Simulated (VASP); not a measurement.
# Si4C3 (P3m1) in VASP: further runs

Si4C3 is run at these levels: PBE; tasks: single point, relaxation of cell and atoms.

Program: VASP 6.6.1. These are calculated values, not measurements. Logs are shortened: lines on timing, memory, paths and dates and some standing lists are left out, and cuts for length are marked.

### Step 1. The cell of the first run

It takes space group P3m1 (No. 156, trigonal). The conventional cell has a = 3.142 Å, b = 3.142 Å, c = 18.781 Å, α = 90.00°, β = 90.00°, γ = 120.00°. Within 2.5 Å of Si (site symmetry 3m) lie 4 C at 1.89 to 1.92 Å. Within 2.5 Å of Si (site symmetry 3m) lie 4 C at 1.88 to 1.92 Å. Within 2.5 Å of Si (site symmetry 3m) lie 1 C at 1.89 Å and 3 Si at 2.25 Å. Within 2.5 Å of Si (site symmetry 3m) lie 3 C at 1.91 Å and 1 Si at 2.37 Å. Within 2.5 Å of Si (site symmetry 3m) lie 4 C at 1.91 to 1.93 Å. Si (site symmetry 3m) has 4 C at 1.90 to 1.92 Å within 2.5 Å. Si (site symmetry 3m) has 4 C at 1.91 Å within 2.5 Å. Within 3.0 Å of Si (site symmetry 3m) lie 4 Si at 2.25 to 2.37 Å.

### Step 2. Single point, PBE

INCAR reads:

```
SYSTEM = Si4C3
PREC     = Accurate       ! precision mode
ENCUT    = 520            ! plane-wave cutoff, eV
EDIFF    = 1E-7           ! SCF threshold, eV
ISMEAR   = 0              ! smearing method
SIGMA    = 0.2            ! smearing width, eV
LREAL    = .FALSE.        ! projectors in reciprocal space
LASPH    = .TRUE.         ! aspherical terms in the spheres
NELM     = 60             ! most SCF steps
ALGO     = Normal         ! electronic algorithm
ISIF     = 2              ! what is computed and relaxed
LWAVE    = .FALSE.        ! write WAVECAR
LCHARG   = .FALSE.        ! write CHGCAR
GGA      = PE             ! functional
NBANDS   = 41             ! bands
```

KPOINTS reads:

```
regular mesh
0
G
  6 6 1
  0 0 0
```

POSCAR reads:

```
Si4C3
1.0
    3.1419000019      0.0000000000      0.0000000000
   -1.5709500010      2.7209652178      0.0000000000
    0.0000000000      0.0000000000     18.7812836832
Si C
8 6
Direct
    0.6666666667      0.3333333333      0.2644825299
    0.3333333333      0.6666666667      0.1307461699
    0.0000000000      0.0000000000     -0.0028896088
    0.3333333333      0.6666666667      0.8002978152
    0.6666666667      0.3333333333      0.6657599061
    0.0000000000      0.0000000000      0.3981103987
    0.3333333333      0.6666666667      0.5316938175
    0.3333333333      0.6666666667      0.9266151484
    0.3333333333      0.6666666667      0.2310954547
    0.0000000000      0.0000000000      0.0977497421
    0.6666666667      0.3333333333      0.7685021423
    0.3333333333      0.6666666667      0.6335045997
    0.6666666667      0.3333333333      0.3652509553
    0.0000000000      0.0000000000      0.4993809290
```

Potentials or basis: VASP PAW PBE potentials, release 64 (Si, C).

On the command line:

```sh
cat potpaw_PBE.64/Si/POTCAR potpaw_PBE.64/C/POTCAR > POTCAR
mpirun -np 1 vasp_std > vasp.out
```

OUTCAR:

```text
SYSTEM = Si4C3
   PREC = Accurate
   ENCUT = 520
   EDIFF = 1E-7
   ISMEAR = 0
   LREAL = .FALSE.
   LASPH = .TRUE.
   NELM = 60
   ISIF = 2
   GGA = PE

 ion  position               nearest neighbor table
   1  0.667  0.333  0.264-  13 1.89   9 1.92   9 1.92   9 1.92   6 3.10   6 3.10   6 3.10   2 3.10
                             2 3.10   2 3.10
   2  0.333  0.667  0.131-   9 1.88  10 1.92  10 1.92  10 1.92   3 3.10   3 3.10   3 3.10   1 3.10
                             1 3.10   1 3.10
   3  0.000  0.000  0.997-  10 1.89   8 2.25   8 2.25   8 2.25   2 3.10   2 3.10   2 3.10
   4  0.333  0.667  0.800-  11 1.91  11 1.91  11 1.91   8 2.37   5 3.11   5 3.11   5 3.11
   5  0.667  0.333  0.666-  12 1.91  12 1.91  12 1.91  11 1.93   7 3.10   7 3.10   7 3.10   4 3.11
                             4 3.11   4 3.11
   6  0.000  0.000  0.398-  14 1.90  13 1.92  13 1.92  13 1.92   7 3.10   7 3.10   7 3.10   1 3.10
                             1 3.10   1 3.10
   7  0.333  0.667  0.532-  12 1.91  14 1.91  14 1.91  14 1.91   6 3.10   6 3.10   6 3.10   5 3.10
                             5 3.10   5 3.10
   8  0.333  0.667  0.927-   3 2.25   3 2.25   3 2.25   4 2.37
   9  0.333  0.667  0.231-   2 1.88   1 1.92   1 1.92   1 1.92
  10  0.000  0.000  0.098-   3 1.89   2 1.92   2 1.92   2 1.92
  11  0.667  0.333  0.769-   4 1.91   4 1.91   4 1.91   5 1.93
  12  0.333  0.667  0.634-   7 1.91   5 1.91   5 1.91   5 1.91
  13  0.667  0.333  0.365-   1 1.89   6 1.92   6 1.92   6 1.92
  14  0.000  0.000  0.499-   6 1.90   7 1.91   7 1.91   7 1.91

  LATTYP: Found a hexagonal cell.
 ALAT       =     3.1419000019
 C/A-ratio  =     5.9776834628

  Lattice vectors:

 A1 = (   3.1419000019,   0.0000000000,   0.0000000000)
 A2 = (  -1.5709500010,   2.7209652178,   0.0000000000)
 A3 = (   0.0000000000,   0.0000000000,  18.7812836832)

Analysis of symmetry for initial positions (statically):
=====================================================================
 Subroutine PRICEL returns:
 Original cell was already a primitive cell.

 Routine SETGRP: Setting up the symmetry group for a
 hexagonal supercell.

 Subroutine GETGRP returns: Found  6 space group operations
 (whereof  6 operations were pure point group operations)
 out of a pool of 24 trial point group operations.

The static configuration has the point symmetry C_3v.

Analysis of symmetry for dynamics (positions and initial velocities):
=====================================================================
 Subroutine PRICEL returns:
 Original cell was already a primitive cell.

 Routine SETGRP: Setting up the symmetry group for a
 hexagonal supercell.

 Subroutine GETGRP returns: Found  6 space group operations
 (whereof  6 operations were pure point group operations)
 out of a pool of 24 trial point group operations.

The dynamic configuration has the point symmetry C_3v.

 Subroutine INISYM returns: Found  6 space group operations
 (whereof  6 operations are pure point group operations),
 and found     1 'primitive' translations

----------------------------------------------------------------------------------------

                                     Primitive cell

  volume of cell :     160.5612

  direct lattice vectors                    reciprocal lattice vectors
     3.141900002  0.000000000  0.000000000     0.318278748  0.183758321  0.000000000
    -1.570950001  2.720965218  0.000000000     0.000000000  0.367516642  0.000000000
     0.000000000  0.000000000 18.781283683     0.000000000  0.000000000  0.053244497

  length of vectors
     3.141900002  3.141900002 18.781283683     0.367516642  0.367516642  0.053244497

  position of ions in fractional coordinates (direct lattice)
     0.666666667  0.333333333  0.264482530
     0.333333333  0.666666667  0.130746170
     0.000000000  0.000000000  0.997110391
     0.333333333  0.666666667  0.800297815
     0.666666667  0.333333333  0.665759906
     0.000000000  0.000000000  0.398110399
     0.333333333  0.666666667  0.531693817
     0.333333333  0.666666667  0.926615148
     0.333333333  0.666666667  0.231095455
     0.000000000  0.000000000  0.097749742
     0.666666667  0.333333333  0.768502142
     0.333333333  0.666666667  0.633504600
     0.666666667  0.333333333  0.365250955
     0.000000000  0.000000000  0.499380929

  ion indices of the primitive-cell ions
   primitive index   ion index
                 1           1
                 2           2
                 3           3
                 4           4
                 5           5
                 6           6
                 7           7
                 8           8
                 9           9
                10          10
                11          11
                12          12
                13          13
                14          14

----------------------------------------------------------------------------------------

 KPOINTS: regular mesh

Automatic generation of k-mesh.
 Grid dimensions read from file:
 generate k-points for:    6    6    1

 Generating k-lattice:

  Cartesian coordinates                     Fractional coordinates (reciprocal lattice)
     0.053046458  0.030626387  0.000000000     0.166666667  0.000000000  0.000000000
     0.000000000  0.061252774  0.000000000     0.000000000  0.166666667  0.000000000
     0.000000000  0.000000000  0.053244497     0.000000000  0.000000000  1.000000000

  Length of vectors
     0.061252774  0.061252774  0.053244497

  Shift w.r.t. Gamma in fractional coordinates (k-lattice)
     0.000000000  0.000000000  0.000000000

 Subroutine IBZKPT returns following result:
 ===========================================

 Found      7 irreducible k-points:

 Following reciprocal coordinates:
            Coordinates               Weight
  0.000000  0.000000  0.000000      1.000000
  0.166667  0.000000  0.000000      6.000000
  0.333333  0.000000  0.000000      6.000000
  0.500000  0.000000  0.000000      3.000000
  0.166667  0.166667  0.000000      6.000000
  0.333333  0.166667  0.000000     12.000000
  0.333333  0.333333  0.000000      2.000000
   k-points           NKPTS =      7   k-points in BZ     NKDIM =      7   number of bands    NBANDS=     41
   number of dos      NEDOS =    301   number of ions     NIONS =     14
   total plane-waves  NPLWV =  80640
   dimension x,y,z NGX =    24 NGY =   24 NGZ =  140
   dimension x,y,z NGXF=    48 NGYF=   48 NGZF=  280
   ions per type =               8   6
   NGX,Y,Z   is equivalent  to a cutoff of  12.70, 12.70, 12.39 a.u.
   NGXF,Y,Z  is equivalent  to a cutoff of  25.40, 25.40, 24.78 a.u.
 SYSTEM =  Si4C3
   PREC   = accura    normal or accurate (medium, high low for compatibility)
   ISTART =      0    job   : 0-new  1-cont  2-samecut
   ICHARG =      2    charge: 1-file 2-atom 10-const
   ISPIN  =      1    spin polarized calculation?
   LNONCOLLINEAR =      F non collinear calculations
   LSORBIT =      F    spin-orbit coupling
   LASPH  =      T    aspherical Exc in radial PAW
   ENCUT  =  520.0 eV  38.22 Ry    6.18 a.u.   5.84  5.84 34.92*2*pi/ulx,y,z
   NELM   =     60;   NELMIN=  2; NELMDL= -5     # of ELM steps
   EDIFF  = 0.1E-06   stopping-criterion for ELM
   LREAL  =      F    real-space projection
   EDIFFG = 0.1E-05   stopping-criterion for IOM
   NSW    =      0    number of steps for IOM
   IBRION =     -1    ionic relax: 0-MD 1-quasi-New 2-CG
   NFREE  =      0    steps in history (QN), initial steepest desc. (CG)
   ISIF   =      2    stress and relaxation
   ISYM   =      2    0-nonsym 1-usesym 2-fastsym
   POTIM  = 0.5000    time-step for ionic-motion
   TEBEG  =    0.0;   TEEND  =   0.0 temperature during run
   PSTRESS=    0.0 pullay stress
   NELECT =      56.0000    total number of electrons
   NUPDOWN=      -1.0000    fix difference up-down
   EMIN   =  10.00;   EMAX   =-10.00  energy-range for DOS
   EFERMI =   0.00;   METHOD = LEGACY
   ISMEAR =     0;   SIGMA  =   0.20  broadening in eV -4-tet -1-fermi 0-gaus
   EFERMI_NEDOS =   21; number of points for ismear=-14 and -15
   IALGO  =     38    algorithm
   IMIX   =      4    mixing-type and parameters
     AMIX     =   0.40;   BMIX     =  1.00
     AMIX_MAG =   1.60;   BMIX_MAG =  1.00
  volume/ion in A,a.u.               =      11.47        77.39
  Fermi-wavevector in a.u.,A,eV,Ry     =   1.152367  2.177657 18.067838  1.327949
  Thomas-Fermi vector in A             =   2.289018
   LORBIT       =      0    0 simple, 1 ext, 2 COOP (PROOUT), +10 PAW based schemes
   GGA     = PE    functional components
   LHFCALC =     F    Hartree Fock is set to
   AEXX    =    0.0000 exact exchange contribution
   IVDW    =     0    specifies the selected vdW correction
   LEPSILON=     F    determine dielectric tensor
   LRPA    =     F    only Hartree local field effects (RPA)
 non-spin polarized calculation
 Gauss-broadening in eV      SIGMA  =   0.20
  energy-cutoff  :      520.00
  volume of cell :      160.56
 maximum number of plane-waves:      4332
 NGX is ok and might be reduce to    24

 number of electron      56.0000002 magnetization

 Free energy of the ion-electron system (eV)
  ---------------------------------------------------
  ext. energy  EPLUGINS =         0.00000000
  ---------------------------------------------------
  free energy    TOTEN  =       -99.03443625 eV

  energy without entropy =      -98.99495315  energy(sigma->0) =      -99.01469470

 E-fermi :   9.5426     XC(G=0): -11.0722

 val. band max:        9.3572529512   @ k =   0.5000   0.0000   0.0000
 cond. band min:       9.6731589248   @ k =   0.3333   0.1667   0.0000
 fundamental gap:      0.3159059736
 Fermi energy:         9.5426143281

 k-point     1 :       0.0000    0.0000    0.0000
  band No.  band energies     occupation
      1      -7.3790      2.00000
      2      -7.1866      2.00000
      3      -6.7216      2.00000
      4      -6.0153      2.00000
      5      -5.3525      2.00000
      6      -4.3448      2.00000
[... 32 lines left out ...]
     39      14.3141      0.00000
     40      14.7449      0.00000

 k-point     2 :       0.1667    0.0000    0.0000
  band No.  band energies     occupation
      1      -6.9229      2.00000
      2      -6.7352      2.00000
      3      -6.2737      2.00000
      4      -5.5818      2.00000
      5      -4.9219      2.00000
      6      -3.9508      2.00000
[... 204 lines left out ...]
     39      14.2276      0.00000
     40      14.7386      0.00000

 k-point     7 :       0.3333    0.3333    0.0000
  band No.  band energies     occupation
      1      -3.2932      2.00000
      2      -3.2891      2.00000
      3      -3.1856      2.00000
      4      -3.0581      2.00000
      5      -2.9470      2.00000
      6      -2.9151      2.00000
[... 32 lines left out ...]
     39      15.1261      0.00000
     40      16.1945      0.00000
 [bands above 40 left out]

------------------------ aborting loop because EDIFF is reached ----------------------------------------

  FORCE on cell =-STRESS in cart. coord.  units (eV):
  Direction    XX          YY          ZZ          XY          YZ          ZX
  --------------------------------------------------------------------------------------
  -------------------------------------------------------------------------------------
  Total       -0.1561115     -0.1561115     -0.0752825      0.0000000      0.0000000      0.0000000
  in kB       -1.5577755     -1.5577755     -0.7512151      0.0000000      0.0000000      0.0000000
  external PRESSURE =      -1.2889220 kB  Pullay stress =       0.0000000 kB

 VOLUME and BASIS-vectors are now :
 -----------------------------------------------------------------------------
  energy-cutoff  :      520.00
  volume of cell :      160.56
      direct lattice vectors                 reciprocal lattice vectors
     3.141900002  0.000000000  0.000000000     0.318278748  0.183758321  0.000000000
    -1.570950001  2.720965218  0.000000000     0.000000000  0.367516642  0.000000000
     0.000000000  0.000000000 18.781283683     0.000000000  0.000000000  0.053244497

 POSITION                                       TOTAL-FORCE (eV/Angst)
 -----------------------------------------------------------------------------------
      1.57095      0.90699      4.96732        -0.000000      0.000000      0.007183
     -0.00000      1.81398      2.45558        -0.000000     -0.000000     -0.011789
      0.00000      0.00000     18.72701        -0.000000     -0.000000     -0.013424
     -0.00000      1.81398     15.03062         0.000000     -0.000000      0.014101
      1.57095      0.90699     12.50383         0.000000     -0.000000      0.003039
      0.00000      0.00000      7.47702        -0.000000     -0.000000      0.004645
     -0.00000      1.81398      9.98589        -0.000000     -0.000000      0.003873
     -0.00000      1.81398     17.40302        -0.000000     -0.000000      0.001447
     -0.00000      1.81398      4.34027         0.000000      0.000000      0.005156
      0.00000      0.00000      1.83587         0.000000     -0.000000      0.004592
      1.57095      0.90699     14.43346        -0.000000      0.000000     -0.002123
     -0.00000      1.81398     11.89803         0.000000     -0.000000     -0.005716
      1.57095      0.90699      6.85988        -0.000000      0.000000     -0.009009
      0.00000      0.00000      9.37901        -0.000000     -0.000000     -0.001974
 -----------------------------------------------------------------------------------
    total drift:                                0.000000      0.000000     -0.000397

  FREE ENERGIE OF THE ION-ELECTRON SYSTEM (eV)
  ---------------------------------------------------
  free  energy   TOTEN  =       -99.0344362481 eV

  energy  without entropy=      -98.9949531541  energy(sigma->0) =      -99.01469470
```

Run time: 62 s. Hardware: 1 thread of Intel Xeon Platinum 8259CL at 2.50GHz (Skylake/Cascade Lake), shared host; peak memory 0.26 GiB.

Results:

```
Free energy            : -99.0344 eV
Pressure               : -0.1 GPa
Largest force          : 0.014 eV/Å
Band gap on the k mesh : zero (bands 28 and 29 overlap by 2.59 eV)
```

Forces in eV/Å, atoms in the order of the input:
```
Si   0.000  0.000  0.007
Si   0.000  0.000 -0.012
Si   0.000  0.000 -0.013
Si   0.000  0.000  0.014
Si   0.000  0.000  0.003
Si   0.000  0.000  0.005
Si   0.000  0.000  0.004
Si   0.000  0.000  0.001
C    0.000  0.000  0.005
C    0.000  0.000  0.005
C    0.000  0.000 -0.002
C    0.000  0.000 -0.006
C    0.000  0.000 -0.009
C    0.000  0.000 -0.002
```

Stress tensor (GPa, compression positive):
```
-0.16  0.00  0.00
 0.00 -0.16  0.00
 0.00  0.00 -0.08
```

Caveat: the k points lie up to 0.38 Å⁻¹ apart, too coarse for converged energies and pressures of a metal.

### Step 3. Relaxation of cell and atoms, PBE

This run uses another cell than the first one, of 12.15 Å³/atom.

INCAR reads:

```
ALGO = Normal
EDIFF = 1E-7
EDIFFG = -0.08
ENCUT = 600
GGA = PE
IBRION = 2
ISIF = 3
ISMEAR = 0
LASPH = T
LCHARG = F
LREAL = F
LWAVE = F
NELM = 80
NSW = 36
PREC = Accurate
SIGMA = 0.2
```

KPOINTS reads:

```
k-points
0
Gamma
  6 6 1
```

POSCAR reads:

```
Si4C3
1.0
    3.2564975600      0.0000000000      0.0000000000
   -1.6282487800      2.8202096200      0.0000000000
    0.0000000000      0.0000000000     18.5213298900
Si C
8 6
Direct
    0.6666666700      0.3333333300      0.2637000000
    0.3333333300      0.6666666700      0.1319000000
    0.0000000000      0.0000000000      0.0000000000
    0.3333333300      0.6666666700      0.7912000000
    0.6666666700      0.3333333300      0.6593000000
    0.0000000000      0.0000000000      0.3956000000
    0.3333333300      0.6666666700      0.5275000000
    0.3333333300      0.6666666700      0.9203000000
    0.3333333300      0.6666666700      0.2390000000
    0.0000000000      0.0000000000      0.1071000000
    0.6666666700      0.3333333300      0.7665000000
    0.3333333300      0.6666666700      0.6346000000
    0.6666666700      0.3333333300      0.3709000000
    0.0000000000      0.0000000000      0.5027000000
```

Potentials or basis: VASP PAW PBE potentials, release 64 (Si, C).

On the command line:

```sh
cat potpaw_PBE.64/Si/POTCAR potpaw_PBE.64/C/POTCAR > POTCAR
mpirun -np 1 vasp_std > vasp.out
```

Run time: 10 min. Hardware: 1 thread of Intel Xeon Platinum 8259CL at 2.50GHz (Skylake/Cascade Lake), shared host; peak memory 0.35 GiB.

The run converged. Its results:

```
Free energy                           : -99.0368 eV
Relaxed volume                        : 11.40 Å³/atom
Relaxed cell                          : a = 3.118 Å, b = 3.118 Å, c = 18.953 Å, α = 90.00°, β = 90.00°, γ = 120.00°
Space group after relaxing (to 0.1 Å) : P3m1 (No. 156)
Energy gained by relaxing             : 103.3 meV/atom
Ionic steps                           : 12
Pressure after relaxing               : -0.1 GPa
Largest force after relaxing          : 0.037 eV/Å
Band gap on the k mesh                : zero (bands 28 and 29 overlap by 3.00 eV)
```

Forces on the atoms (eV/Å):
```
Si   0.000  0.000  0.007
Si   0.000  0.000  0.028
Si   0.000  0.000 -0.009
Si   0.000  0.000 -0.021
Si   0.000  0.000 -0.009
Si   0.000  0.000 -0.031
Si   0.000  0.000 -0.004
Si   0.000  0.000  0.037
C    0.000  0.000 -0.036
C    0.000  0.000 -0.004
C    0.000  0.000  0.025
C    0.000  0.000  0.016
C    0.000  0.000 -0.001
C    0.000  0.000  0.003
```

The path:
```csv
step,energy change (eV),largest force (eV/Å),pressure (GPa),volume (Å³)
1,0.0000,2.2102,-10.31,170.10
2,-0.8289,1.9425,13.27,151.47
3,-1.1706,1.3977,3.84,157.51
4,-1.3994,0.5614,-0.71,160.88
5,-1.3995,0.5540,-0.63,160.82
6,-1.4284,0.3381,-0.32,160.13
7,-1.4292,0.3824,-0.25,159.99
8,-1.4401,0.1751,0.35,159.33
9,-1.4403,0.1946,0.45,159.22
10,-1.4451,0.1162,-0.14,159.64
11,-1.4451,0.1156,-0.13,159.63
12,-1.4466,0.0367,-0.05,159.54
```

Final structure:
```
CELL_PARAMETERS angstrom
3.11766 0.00000 0.00000
-1.55883 2.69997 0.00000
0.00000 0.00000 18.95323
ATOMIC_POSITIONS crystal
Si 0.66667 0.33333 0.26596
Si 0.33333 0.66667 0.13304
Si 0.00000 0.00000 0.00024
Si 0.33333 0.66667 0.79796
Si 0.66667 0.33333 0.66445
Si 0.00000 0.00000 0.39872
Si 0.33333 0.66667 0.53129
Si 0.33333 0.66667 0.92351
C 0.33333 0.66667 0.23265
C 0.00000 0.00000 0.10003
C 0.66667 0.33333 0.76593
C 0.33333 0.66667 0.63190
C 0.66667 0.33333 0.36576
C 0.00000 0.00000 0.49886
```

Levels at points of the mesh, in eV from the Fermi level:
```
           k point  band 25  band 26  band 27  band 28  band 29  band 30  band 31  band 32
(0.00, 0.00, 0.00)    -1.80    -1.80     0.66     2.72     2.72     3.13     3.40     3.69
(0.50, 0.00, 0.00)    -3.43    -3.26    -2.92    -0.50    -0.27    -0.12     0.77     1.10
```

Caveat: the k points lie up to 0.39 Å⁻¹ apart in the final cell, too coarse for converged energies and pressures of a metal; the relaxation stopped at a loose force limit of 0.08 eV/Å, so its end isn't a converged minimum.

(Part 1 of 2 ends here.)

The gap in the log of VASP goes by the Fermi energy; the results here count the filled bands.